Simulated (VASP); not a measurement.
# CoO (Fm-3m) in VASP: single point with PBE

Aim: the single point of CoO with PBE.

All numbers are computed with VASP 6.6.1; they aren't measurements. Logs are shortened: lines on timing, memory, paths and dates and some standing lists are left out, and cuts for length are marked.

## 1. The cell of the first run

It takes space group Fm-3m (No. 225, cubic). The conventional cell has a = 4.263 Å, b = 4.263 Å, c = 4.263 Å, α = 90.00°, β = 90.00°, γ = 90.00°. Within 2.8 Å of Co (site symmetry m-3m) lie 6 O at 2.13 Å. O (site symmetry m-3m) has 6 Co at 2.13 Å within 2.8 Å.

## 2. Single point, PBE

Input file INCAR:

```
SYSTEM = CoO
PREC = Accurate ; ENCUT = 600
EDIFF = 1E-6 ; ISMEAR = 0
SIGMA = 0.05 ; LREAL = .FALSE.
LASPH = .TRUE. ; NELM = 120
ALGO = Normal ; ISIF = 2
LWAVE = .FALSE. ; LCHARG = .TRUE.
GGA = PE ; LELF = .TRUE.
LVHAR = .TRUE. ; NBANDS = 14
GGA_COMPAT = .FALSE.
```

Input file KPOINTS:

```
regular mesh
0
G
  14 14 14
  0 0 0
```

Input file POSCAR:

```
CoO
1.0
    0.0000000000      2.1315000000      2.1315000000
    2.1315000000      0.0000000000      2.1315000000
    2.1315000000      2.1315000000      0.0000000000
Co O
1 1
Direct
    0.0000000000      0.0000000000      0.0000000000
    0.5000000000      0.5000000000      0.5000000000
```

Potentials or basis: VASP PAW PBE potentials, release 64 (Co, O).

Launch:

```sh
cat potpaw_PBE.64/Co/POTCAR potpaw_PBE.64/O/POTCAR > POTCAR
mpirun -np 1 vasp_std > vasp.out
```

OUTCAR:

```text
SYSTEM = CoO
   PREC = Accurate
   ENCUT = 600
   EDIFF = 1E-6
   ISMEAR = 0
   LREAL = .FALSE.
   LASPH = .TRUE.
   NELM = 120
   ISIF = 2
   GGA = PE

 ion  position               nearest neighbor table
   1  0.000  0.000  0.000-   2 2.13   2 2.13   2 2.13   2 2.13   2 2.13   2 2.13
   2  0.500  0.500  0.500-   1 2.13   1 2.13   1 2.13   1 2.13   1 2.13   1 2.13

  LATTYP: Found a face centered cubic cell.
 ALAT       =     4.2630000000

  Lattice vectors:

 A1 = (   0.0000000000,   2.1315000000,   2.1315000000)
 A2 = (   2.1315000000,   0.0000000000,   2.1315000000)
 A3 = (   2.1315000000,   2.1315000000,   0.0000000000)

Analysis of symmetry for initial positions (statically):
=====================================================================
 Subroutine PRICEL returns:
 Original cell was already a primitive cell.

 Routine SETGRP: Setting up the symmetry group for a
 face centered cubic supercell.

 Subroutine GETGRP returns: Found 48 space group operations
 (whereof 48 operations were pure point group operations)
 out of a pool of 48 trial point group operations.

The static configuration has the point symmetry O_h .

Analysis of symmetry for dynamics (positions and initial velocities):
=====================================================================
 Subroutine PRICEL returns:
 Original cell was already a primitive cell.

 Routine SETGRP: Setting up the symmetry group for a
 face centered cubic supercell.

 Subroutine GETGRP returns: Found 48 space group operations
 (whereof 48 operations were pure point group operations)
 out of a pool of 48 trial point group operations.

The dynamic configuration has the point symmetry O_h .

 Subroutine INISYM returns: Found 48 space group operations
 (whereof 48 operations are pure point group operations),
 and found     1 'primitive' translations

----------------------------------------------------------------------------------------

                                     Primitive cell

  volume of cell :      19.3681

  direct lattice vectors                    reciprocal lattice vectors
     0.000000000  2.131500000  2.131500000    -0.234576589  0.234576589  0.234576589
     2.131500000  0.000000000  2.131500000     0.234576589 -0.234576589  0.234576589
     2.131500000  2.131500000  0.000000000     0.234576589  0.234576589 -0.234576589

  length of vectors
     3.014396208  3.014396208  3.014396208     0.406298571  0.406298571  0.406298571

  position of ions in fractional coordinates (direct lattice)
     0.000000000  0.000000000  0.000000000
     0.500000000  0.500000000  0.500000000

  ion indices of the primitive-cell ions
   primitive index   ion index
                 1           1
                 2           2

----------------------------------------------------------------------------------------

 KPOINTS: regular mesh

Automatic generation of k-mesh.
 Grid dimensions read from file:
 generate k-points for:   14   14   14

 Generating k-lattice:

  Cartesian coordinates                     Fractional coordinates (reciprocal lattice)
    -0.016755471  0.016755471  0.016755471     0.071428571  0.000000000  0.000000000
     0.016755471 -0.016755471  0.016755471     0.000000000  0.071428571  0.000000000
     0.016755471  0.016755471 -0.016755471     0.000000000  0.000000000  0.071428571

  Length of vectors
     0.029021326  0.029021326  0.029021326

  Shift w.r.t. Gamma in fractional coordinates (k-lattice)
     0.000000000  0.000000000  0.000000000

 Subroutine IBZKPT returns following result:
 ===========================================

 Found    104 irreducible k-points:

 Following reciprocal coordinates:
            Coordinates               Weight
  0.000000  0.000000  0.000000      1.000000
  0.071429  0.000000  0.000000      8.000000
  0.142857  0.000000  0.000000      8.000000
  0.214286  0.000000  0.000000      8.000000
  0.285714  0.000000  0.000000      8.000000
  0.357143  0.000000  0.000000      8.000000
[... 16 lines left out ...]
  0.214286  0.142857  0.000000     24.000000
  0.285714  0.142857  0.000000     24.000000
 [... further k-points ...]
   k-points           NKPTS =    104   k-points in BZ     NKDIM =    104   number of bands    NBANDS=     14
   number of dos      NEDOS =    301   number of ions     NIONS =      2
   total plane-waves  NPLWV =  13824
   dimension x,y,z NGX =    24 NGY =   24 NGZ =   24
   dimension x,y,z NGXF=    48 NGYF=   48 NGZF=   48
   ions per type =               1   1
   NGX,Y,Z   is equivalent  to a cutoff of  13.24, 13.24, 13.24 a.u.
   NGXF,Y,Z  is equivalent  to a cutoff of  26.47, 26.47, 26.47 a.u.
 SYSTEM =  CoO
   PREC   = accura    normal or accurate (medium, high low for compatibility)
   ISTART =      0    job   : 0-new  1-cont  2-samecut
   ICHARG =      2    charge: 1-file 2-atom 10-const
   ISPIN  =      1    spin polarized calculation?
   LNONCOLLINEAR =      F non collinear calculations
   LSORBIT =      F    spin-orbit coupling
   LASPH  =      T    aspherical Exc in radial PAW
   ENCUT  =  600.0 eV  44.10 Ry    6.64 a.u.   6.02  6.02  6.02*2*pi/ulx,y,z
   NELM   =    120;   NELMIN=  2; NELMDL= -5     # of ELM steps
   EDIFF  = 0.1E-05   stopping-criterion for ELM
   LREAL  =      F    real-space projection
   EDIFFG = 0.1E-04   stopping-criterion for IOM
   NSW    =      0    number of steps for IOM
   IBRION =     -1    ionic relax: 0-MD 1-quasi-New 2-CG
   NFREE  =      0    steps in history (QN), initial steepest desc. (CG)
   ISIF   =      2    stress and relaxation
   ISYM   =      2    0-nonsym 1-usesym 2-fastsym
   POTIM  = 0.5000    time-step for ionic-motion
   TEBEG  =    0.0;   TEEND  =   0.0 temperature during run
   PSTRESS=    0.0 pullay stress
   NELECT =      15.0000    total number of electrons
   NUPDOWN=      -1.0000    fix difference up-down
   EMIN   =  10.00;   EMAX   =-10.00  energy-range for DOS
   EFERMI =   0.00;   METHOD = LEGACY
   ISMEAR =     0;   SIGMA  =   0.05  broadening in eV -4-tet -1-fermi 0-gaus
   EFERMI_NEDOS =   21; number of points for ismear=-14 and -15
   IALGO  =     38    algorithm
   IMIX   =      4    mixing-type and parameters
     AMIX     =   0.40;   BMIX     =  1.00
     AMIX_MAG =   1.60;   BMIX_MAG =  1.00
  volume/ion in A,a.u.               =       9.68        65.35
  Fermi-wavevector in a.u.,A,eV,Ry     =   1.503407  2.841027 30.752334  2.260233
  Thomas-Fermi vector in A             =   2.614521
   LORBIT       =      0    0 simple, 1 ext, 2 COOP (PROOUT), +10 PAW based schemes
   GGA     = PE    functional components
   LHFCALC =     F    Hartree Fock is set to
   AEXX    =    0.0000 exact exchange contribution
   IVDW    =     0    specifies the selected vdW correction
   LEPSILON=     F    determine dielectric tensor
   LRPA    =     F    only Hartree local field effects (RPA)
 non-spin polarized calculation
 Gauss-broadening in eV      SIGMA  =   0.05
  energy-cutoff  :      600.00
  volume of cell :       19.37
 maximum number of plane-waves:       658
   NGX = 13   NGY = 13   NGZ = 13

 number of electron      15.0000008 magnetization

 Free energy of the ion-electron system (eV)
  ---------------------------------------------------
  ext. energy  EPLUGINS =         0.00000000
  ---------------------------------------------------
  free energy    TOTEN  =       -12.57544873 eV

  energy without entropy =      -12.57185176  energy(sigma->0) =      -12.57365024

 E-fermi :   7.6846     XC(G=0): -12.4050

 val. band max:        7.6709203630   @ k =   0.2143   0.2143   0.0000
 cond. band min:       7.6854675129   @ k =  -0.2857   0.2857   0.0000
 fundamental gap:      0.0145471498
 Fermi energy:         7.6845611677

 k-point     1 :       0.0000    0.0000    0.0000
  band No.  band energies     occupation
      1     -12.6142      2.00000
      2       4.3779      2.00000
      3       4.3779      2.00000
      4       4.3779      2.00000
      5       6.3291      2.00000
      6       6.3291      2.00000
      7       6.3291      2.00000
      8       6.6966      2.00000
      9       6.6966      2.00000
     10       9.0034      0.00000
     11      24.7450      0.00000
     12      26.3363      0.00000
     13      26.3363      0.00000
     14      26.3363      0.00000

 k-point     2 :       0.0714    0.0000    0.0000
  band No.  band energies     occupation
      1     -12.5638      2.00000
      2       3.9818      2.00000
      3       4.1901      2.00000
      4       4.1901      2.00000
      5       6.3828      2.00000
      6       6.3828      2.00000
      7       6.4171      2.00000
      8       6.8943      2.00000
      9       6.8944      2.00000
     10       9.3457      0.00000
     11      23.7320      0.00000
     12      26.1671      0.00000
     13      26.1671      0.00000
     14      26.8152      0.00000

 k-point     3 :       0.1429    0.0000    0.0000
  band No.  band energies     occupation
      1     -12.4195      2.00000
      2       3.1108      2.00000
      3       3.7780      2.00000
      4       3.7780      2.00000
      5       6.5049      2.00000
      6       6.5050      2.00000
      7       6.5737      2.00000
      8       7.3653      2.00000
      9       7.3653      2.00000
     10      10.1622      0.00000
     11      22.0745      0.00000
     12      25.5117      0.00000
     13      25.5117      0.00000
     14      27.2411      0.00000
[... 324 lines left out ...]
 k-point    23 :       0.2143    0.1429    0.0000
  band No.  band energies     occupation
      1     -12.2111      2.00000
      2       2.0977      2.00000
      3       3.6150      2.00000
      4       3.6937      2.00000
      5       6.1189      2.00000
      6       6.8326      2.00000
      7       7.0085      2.00000
      8       7.1561      2.00000
      9       7.7218      0.29245
     10      11.5097      0.00000
     11      21.4942      0.00000
     12      23.2233      0.00000
     13      24.2913      0.00000
     14      25.1880      0.00000

 k-point    24 :       0.2857    0.1429    0.0000
  band No.  band energies     occupation
      1     -12.0033      2.00000
      2       1.5059      2.00000
      3       3.1174      2.00000
      4       3.3393      2.00000
      5       6.2435      2.00000
      6       6.9811      2.00000
      7       7.1563      2.00000
      8       7.5640      1.99935
      9       8.1477      0.00000
     10      12.3503      0.00000
     11      20.0647      0.00000
     12      22.0620      0.00000
     13      23.6735      0.00000
     14      25.9618      0.00000

 [... further k-points ...]

------------------------ aborting loop because EDIFF is reached ----------------------------------------

  FORCE on cell =-STRESS in cart. coord.  units (eV):
  Direction    XX          YY          ZZ          XY          YZ          ZX
  --------------------------------------------------------------------------------------
  -------------------------------------------------------------------------------------
  Total       -2.4619369     -2.4619369     -2.4619369      0.0000000      0.0000000      0.0000000
  in kB     -203.6580097   -203.6580097   -203.6580097      0.0000000      0.0000000      0.0000000
  external PRESSURE =    -203.6580097 kB  Pullay stress =       0.0000000 kB

 VOLUME and BASIS-vectors are now :
 -----------------------------------------------------------------------------
  energy-cutoff  :      600.00
  volume of cell :       19.37
      direct lattice vectors                 reciprocal lattice vectors
     0.000000000  2.131500000  2.131500000    -0.234576589  0.234576589  0.234576589
     2.131500000  0.000000000  2.131500000     0.234576589 -0.234576589  0.234576589
     2.131500000  2.131500000  0.000000000     0.234576589  0.234576589 -0.234576589

 POSITION                                       TOTAL-FORCE (eV/Angst)
 -----------------------------------------------------------------------------------
      0.00000      0.00000      0.00000         0.000000      0.000000      0.000000
      2.13150      2.13150      2.13150        -0.000000     -0.000000     -0.000000
 -----------------------------------------------------------------------------------
    total drift:                                0.000000     -0.000000     -0.000000

  FREE ENERGIE OF THE ION-ELECTRON SYSTEM (eV)
  ---------------------------------------------------
  free  energy   TOTEN  =       -12.5754487287 eV

  energy  without entropy=      -12.5718517554  energy(sigma->0) =      -12.57365024
```

It took 26 s on 1 thread of Intel Xeon 8481C, shared host; peak memory 0.16 GiB.

Results:

| Item | Value |
| --- | --- |
| Free energy | -12.5754 eV |
| Pressure | -20.4 GPa |
| Band gap on the k mesh | zero (an odd number of electrons rules out a gap without spin polarisation) |

Caveat: the cell stands under tension; an odd number of electrons without spin polarisation forces a metal; a magnetic or distorted state may lie lower; the run has no spin polarisation; semilocal functionals often make such compounds metallic where correlation or magnetic order opens a gap, which also shifts bond lengths. With open d or f shells a metallic result of PBE can be an artefact of self-interaction; +U or a hybrid may open a gap.
